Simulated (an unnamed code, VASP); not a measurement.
## One calculation of AgCl4, two programs

```
Ag Cl
1.0
     4.15851    0.00000    0.00000
     0.00000    4.15851    0.00000
     0.00000    0.00000    7.95864
Ag Cl
1 4
Direct
  0.00000 0.00000 0.00000
  0.50000 0.00000 0.22461
  0.00000 0.50000 0.77539
  0.50000 0.00000 0.77539
  0.00000 0.50000 0.22461
```

Change from the starting cell: ordered vacancies on the cation sites of fluorite (P4/mmm, No. 123).

Alike in both runs: functional PBE; k mesh 10 × 10 × 6; occupations gaussian, width 0.1 eV; no spin polarisation.

The unnamed code relaxed the structure, and its values are those at the end. VASP's run is a single point on that final structure, the one shown.

|  | VASP | unnamed code |
| --- | --- | --- |
| version | VASP 6.6.1 | unnamed code |
| potentials or method | VASP PAW PBE potentials, release 64 (Ag, Cl) | scalar-relativistic, plane waves, PAW |
| plane-wave cutoff (eV) | 520 | 420 |
| valence electrons in the cell | 39 | 47 |

VASP gave:

- gap on the k mesh at the Fermi level (eV): none
- pressure (GPa): -0.1
- rms of the force components (eV/Å): 0.003

Q: Which values does the unnamed code return?

A: gap on the k mesh at the Fermi level (eV): none; pressure (GPa): 0.0; rms of the force components (eV/Å): 0.002.

A gap of «none» marks a metal or a gap that the smearing closes. With one functional, cell and mesh, what is left measures potentials, basis and numerics. VASP's potentials hold 39 valence electrons a cell and the unnamed code's 47, so a difference there can come from the potentials and not from the codes.

Cost of the runs:

|  | unnamed code | VASP |
| --- | --- | --- |
| wall time | 70 s | not given |
| run on | 1 thread | 1 core |
| processor | Arm Neoverse N1 | Intel Xeon 6975P-C (Granite Rapids) |
| launch command | `dft run input.yaml --threads 1 --pin off --max-ram 2048MiB --backend cpu --events-out ev --progress --plain --runs-dir out` | `mpirun -np 1 vasp_std > vasp.out` |

Each time is that of a single run on a shared host, so it is rough. The unnamed code's time covers its whole relaxation, of 2 steps. The unnamed code was a development build. These times show the scale of the cost.
